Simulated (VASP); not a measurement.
# Mg in VASP: single point with PBE+D3(BJ)

Aim: the single point of Mg with PBE+D3(BJ).

Program: VASP 6.6.1. These are calculated values, not measurements. Logs are shortened: lines on timing, memory, paths and dates and some standing lists are left out, and cuts for length are marked.

### Step 1. The cell of the first run

The cell holds a slab with vacuum, 3 atoms: a = 3.091 Å, b = 3.091 Å, c = 21.991 Å, α = 90.00°, β = 90.00°, γ = 120.00°.

### Step 2. Single point, PBE+D3(BJ)

Input file INCAR:

```
SYSTEM = Mg
PREC = Accurate
ENCUT = 520
EDIFF = 1E-6
ISMEAR = 1
SIGMA = 0.1
LREAL = .False.
LASPH = .True.
NELM = 120
ALGO = Normal
ISIF = 2
LWAVE = .False.
LCHARG = .False.
LDIPOL = .True.
IDIPOL = 3
DIPOL = 0.5 0.5 0.440
GGA = PE
IVDW = 12
NBANDS = 10
GGA_COMPAT = .False.
NELMDL = -8
```

Input file KPOINTS:

```
Automatic mesh
0
Gamma
  12 12 1
  0 0 0
```

Input file POSCAR:

```
Mg
1.0
    3.0912747273      0.0000000000      0.0000000000
   -1.5456373637      2.6771224439      0.0000000000
    0.0000000000      0.0000000000     21.9906306521
Mg
3
Direct
    0.6666666667      0.3333333333      0.3183173830
    0.3333333333      0.6666666667      0.4400798629
    0.6666666667      0.3333333333      0.5611653890
```

Potentials or basis: VASP PAW PBE potentials, release 64 (Mg).

Command:

```bash
$ cat potpaw_PBE.64/Mg/POTCAR > POTCAR
$ mpirun -np 1 vasp_std > vasp.out
```

OUTCAR:

```text
SYSTEM = Mg
   PREC = Accurate
   ENCUT = 520
   EDIFF = 1E-6
   ISMEAR = 1
   LREAL = .False.
   LASPH = .True.
   NELM = 120
   ISIF = 2
   GGA = PE
   IVDW = 12
   NELMDL = -8
 IVDW          = 12

 ion  position               nearest neighbor table
   1  0.667  0.333  0.318-   2 3.22   2 3.22   2 3.22
   2  0.333  0.667  0.440-   3 3.21   3 3.21   3 3.21   1 3.22   1 3.22   1 3.22
   3  0.667  0.333  0.561-   2 3.21   2 3.21   2 3.21

  LATTYP: Found a hexagonal cell.
 ALAT       =     3.0912747273
 C/A-ratio  =     7.1137742815

  Lattice vectors:

 A1 = (   3.0912747273,   0.0000000000,   0.0000000000)
 A2 = (  -1.5456373637,   2.6771224439,   0.0000000000)
 A3 = (   0.0000000000,   0.0000000000,  21.9906306521)

Analysis of symmetry for initial positions (statically):
=====================================================================
 Subroutine PRICEL returns:
 Original cell was already a primitive cell.

 Routine SETGRP: Setting up the symmetry group for a
 hexagonal supercell.

 Subroutine GETGRP returns: Found  6 space group operations
 (whereof  6 operations were pure point group operations)
 out of a pool of 24 trial point group operations.

The static configuration has the point symmetry C_3v.

Analysis of symmetry for dynamics (positions and initial velocities):
=====================================================================
 Subroutine PRICEL returns:
 Original cell was already a primitive cell.

 Routine SETGRP: Setting up the symmetry group for a
 hexagonal supercell.

 Subroutine GETGRP returns: Found  6 space group operations
 (whereof  6 operations were pure point group operations)
 out of a pool of 24 trial point group operations.

The dynamic configuration has the point symmetry C_3v.

 Subroutine INISYM returns: Found  6 space group operations
 (whereof  6 operations are pure point group operations),
 and found     1 'primitive' translations

----------------------------------------------------------------------------------------

                                     Primitive cell

  volume of cell :     181.9883

  direct lattice vectors                    reciprocal lattice vectors
     3.091274727  0.000000000  0.000000000     0.323491145  0.186767699  0.000000000
    -1.545637364  2.677122444  0.000000000     0.000000000  0.373535399  0.000000000
     0.000000000  0.000000000 21.990630652     0.000000000  0.000000000  0.045473912

  length of vectors
     3.091274727  3.091274727 21.990630652     0.373535399  0.373535399  0.045473912

  position of ions in fractional coordinates (direct lattice)
     0.666666667  0.333333333  0.318317383
     0.333333333  0.666666667  0.440079863
     0.666666667  0.333333333  0.561165389

  ion indices of the primitive-cell ions
   primitive index   ion index
                 1           1
                 2           2
                 3           3

----------------------------------------------------------------------------------------

 KPOINTS: Automatic mesh

Automatic generation of k-mesh.
 Grid dimensions read from file:
 generate k-points for:   12   12    1

 Generating k-lattice:

  Cartesian coordinates                     Fractional coordinates (reciprocal lattice)
     0.026957595  0.015563975  0.000000000     0.083333333  0.000000000  0.000000000
     0.000000000  0.031127950  0.000000000     0.000000000  0.083333333  0.000000000
     0.000000000  0.000000000  0.045473912     0.000000000  0.000000000  1.000000000

  Length of vectors
     0.031127950  0.031127950  0.045473912

  Shift w.r.t. Gamma in fractional coordinates (k-lattice)
     0.000000000  0.000000000  0.000000000

 Subroutine IBZKPT returns following result:
 ===========================================

 Found     19 irreducible k-points:

 Following reciprocal coordinates:
            Coordinates               Weight
  0.000000  0.000000  0.000000      1.000000
  0.083333  0.000000  0.000000      6.000000
  0.166667  0.000000  0.000000      6.000000
  0.250000  0.000000  0.000000      6.000000
  0.333333  0.000000  0.000000      6.000000
  0.416667 -0.000000  0.000000      6.000000
[... 11 lines left out ...]
  0.333333  0.250000  0.000000     12.000000
  0.333333  0.333333  0.000000      2.000000
   k-points           NKPTS =     19   k-points in BZ     NKDIM =     19   number of bands    NBANDS=     10
   number of dos      NEDOS =    301   number of ions     NIONS =      3
   total plane-waves  NPLWV =  96768
   dimension x,y,z NGX =    24 NGY =   24 NGZ =  168
   dimension x,y,z NGXF=    48 NGYF=   48 NGZF=  336
   ions per type =               3
   NGX,Y,Z   is equivalent  to a cutoff of  12.91, 12.91, 12.70 a.u.
   NGXF,Y,Z  is equivalent  to a cutoff of  25.81, 25.81, 25.40 a.u.
 SYSTEM =  Mg
   PREC   = accura    normal or accurate (medium, high low for compatibility)
   ISTART =      0    job   : 0-new  1-cont  2-samecut
   ICHARG =      2    charge: 1-file 2-atom 10-const
   ISPIN  =      1    spin polarized calculation?
   LNONCOLLINEAR =      F non collinear calculations
   LSORBIT =      F    spin-orbit coupling
   LASPH  =      T    aspherical Exc in radial PAW
   ENCUT  =  520.0 eV  38.22 Ry    6.18 a.u.   5.75  5.75 40.89*2*pi/ulx,y,z
   NELM   =    120;   NELMIN=  2; NELMDL= -8     # of ELM steps
   EDIFF  = 0.1E-05   stopping-criterion for ELM
   LREAL  =      F    real-space projection
   EDIFFG = 0.1E-04   stopping-criterion for IOM
   NSW    =      0    number of steps for IOM
   IBRION =     -1    ionic relax: 0-MD 1-quasi-New 2-CG
   NFREE  =      0    steps in history (QN), initial steepest desc. (CG)
   ISIF   =      2    stress and relaxation
   ISYM   =      2    0-nonsym 1-usesym 2-fastsym
   POTIM  = 0.5000    time-step for ionic-motion
   TEBEG  =    0.0;   TEEND  =   0.0 temperature during run
   PSTRESS=    0.0 pullay stress
   NELECT =       6.0000    total number of electrons
   NUPDOWN=      -1.0000    fix difference up-down
   EMIN   =  10.00;   EMAX   =-10.00  energy-range for DOS
   EFERMI =   0.00;   METHOD = LEGACY
   ISMEAR =     1;   SIGMA  =   0.10  broadening in eV -4-tet -1-fermi 0-gaus
   EFERMI_NEDOS =   21; number of points for ismear=-14 and -15
   IALGO  =     38    algorithm
   IMIX   =      4    mixing-type and parameters
     AMIX     =   0.40;   BMIX     =  1.00
     AMIX_MAG =   1.60;   BMIX_MAG =  1.00
  volume/ion in A,a.u.               =      60.66       409.37
  Fermi-wavevector in a.u.,A,eV,Ry     =   0.524941  0.991995  3.749267  0.275563
  Thomas-Fermi vector in A             =   1.544932
   LORBIT       =      0    0 simple, 1 ext, 2 COOP (PROOUT), +10 PAW based schemes
   GGA     = PE    functional components
   LHFCALC =     F    Hartree Fock is set to
   AEXX    =    0.0000 exact exchange contribution
   IVDW    =    12    specifies the selected vdW correction
   LEPSILON=     F    determine dielectric tensor
   LRPA    =     F    only Hartree local field effects (RPA)
 non-spin polarized calculation
 Methfessel and Paxton  Order N= 1 SIGMA  =   0.10
  energy-cutoff  :      520.00
  volume of cell :      181.99
 maximum number of plane-waves:      4920
 NGX is ok and might be reduce to    24

 dipolmoment           0.000000      0.000000     -0.000426 electrons x Angstroem

 number of electron       6.0000000 magnetization

 dipolmoment           0.000000      0.000000      0.000062 electrons x Angstroem

 Free energy of the ion-electron system (eV)
  ---------------------------------------------------
  ext. energy  EPLUGINS =         0.00000000
  ---------------------------------------------------
  free energy    TOTEN  =        -3.91572794 eV

  energy without entropy =       -3.91708694  energy(sigma->0) =       -3.91618094

 E-fermi :  -1.2890     XC(G=0):  -3.9163

 val. band max:       -1.3662023017   @ k =   0.3333   0.3333   0.0000
 cond. band min:      -1.2558034717   @ k =   0.5000   0.0000   0.0000
 fundamental gap:      0.1103988300
 Fermi energy:        -1.2890293603

 k-point     1 :       0.0000    0.0000    0.0000
  band No.  band energies     occupation
      1      -7.9927      2.00000
      2      -6.7338      2.00000
      3      -4.7639      2.00000
      4      -2.4661      2.00000
      5       0.0862     -0.00000
      6       1.7782      0.00000
      7       2.3213      0.00000
      8       3.5293      0.00000
      9       3.5596      0.00000
     10       5.8480      0.00000

 k-point     2 :       0.0833    0.0000    0.0000
  band No.  band energies     occupation
      1      -7.8469      2.00000
      2      -6.5892      2.00000
      3      -4.6199      2.00000
      4      -2.3296      2.00000
      5       0.2243     -0.00000
      6       1.9197      0.00000
      7       2.4651      0.00000
      8       3.6707      0.00000
      9       3.6990      0.00000
     10       5.9812      0.00000

 k-point     3 :       0.1667    0.0000    0.0000
  band No.  band energies     occupation
      1      -7.4112      2.00000
      2      -6.1569      2.00000
      3      -4.1902      2.00000
      4      -1.9200      2.00000
      5       0.6340     -0.00000
      6       2.3408      0.00000
      7       2.8951      0.00000
      8       4.0896      0.00000
      9       4.1087      0.00000
     10       5.8281      0.00000
[... 183 lines left out ...]
 k-point    18 :       0.3333    0.2500    0.0000
  band No.  band energies     occupation
      1      -2.7734      2.00000
      2      -1.6149      2.00004
      3      -1.2033     -0.00657
      4       0.0726     -0.00000
      5       0.1072     -0.00000
      6       0.8694      0.00000
      7       1.9792      0.00000
      8       2.4331      0.00000
      9       2.6670      0.00000
     10       3.9450      0.00000

 k-point    19 :       0.3333    0.3333    0.0000
  band No.  band energies     occupation
      1      -1.4201      2.06891
      2      -1.3662      1.96491
      3      -1.1276     -0.04482
      4      -0.5433     -0.00000
      5      -0.2962     -0.00000
      6       0.9859      0.00000
      7       1.4277      0.00000
      8       2.4507      0.00000
      9       2.6890      0.00000
     10       3.9527      0.00000

------------------------ aborting loop because EDIFF is reached ----------------------------------------

 vacuum level on the upper side and lower side of the slab       (xc-potential included)        -0.105        -0.112

 Edisp (eV)   -0.63955

 E8    (eV) :    -0.2918

  FORCE on cell =-STRESS in cart. coord.  units (eV):
  Direction    XX          YY          ZZ          XY          YZ          ZX
  --------------------------------------------------------------------------------------
  -------------------------------------------------------------------------------------
  Total      -0.49036    -0.49036    -0.11521     0.00000     0.00000     0.00000
  in kB      -4.31700    -4.31700    -1.01426     0.00000     0.00000     0.00000
  external pressure =       -3.22 kB  Pullay stress =        0.00 kB

 VOLUME and BASIS-vectors are now :
 -----------------------------------------------------------------------------
  energy-cutoff  :      520.00
  volume of cell :      181.99
      direct lattice vectors                 reciprocal lattice vectors
     3.091274727  0.000000000  0.000000000     0.323491145  0.186767699  0.000000000
    -1.545637364  2.677122444  0.000000000     0.000000000  0.373535399  0.000000000
     0.000000000  0.000000000 21.990630652     0.000000000  0.000000000  0.045473912

 POSITION                                       TOTAL-FORCE (eV/Angst)
 -----------------------------------------------------------------------------------
      1.54564      0.89237      7.00000        -0.000000      0.000000      0.030869
     -0.00000      1.78475      9.67763         0.000000     -0.000000     -0.020798
      1.54564      0.89237     12.34038        -0.000000      0.000000     -0.010071
 -----------------------------------------------------------------------------------
    total drift:                                0.000000     -0.000000      0.000005

  FREE ENERGIE OF THE ION-ELECTRON SYSTEM (eV)
  ---------------------------------------------------
  free  energy   TOTEN  =        -4.5552784074 eV

  energy  without entropy=       -4.5566374062  energy(sigma->0) =       -4.55573141

 vacuum level on the upper side and lower side of the slab         2.424         2.417
```

It took 36 s on 1 thread of Intel Xeon 8481C, shared host; peak memory 0.3 GiB.

What came out:

* Free energy: -4.5553 eV
* Largest force: 0.031 eV/Å
* Band gap on the k mesh: zero (bands 3 and 4 overlap by 1.36 eV)
* Dispersion energy per atom: -0.213 eV

Forces on the atoms (eV/Å):
```
Mg   0.000  0.000  0.031
Mg   0.000  0.000 -0.021
Mg   0.000  0.000 -0.010
```

Levels at points of the mesh, in eV from the Fermi level:
| k point | band 1 | band 2 | band 3 | band 4 | band 5 | band 6 | band 7 |
| --- | --- | --- | --- | --- | --- | --- | --- |
| (0.00, 0.00, 0.00) | -6.70 | -5.44 | -3.47 | -1.18 | 1.38 | 3.07 | 3.61 |
| (0.50, 0.00, 0.00) | -1.71 | -1.53 | -0.73 | 0.03 | 1.44 | 1.87 | 3.67 |

The gap in the log of VASP goes by the Fermi energy; the results here count the filled bands.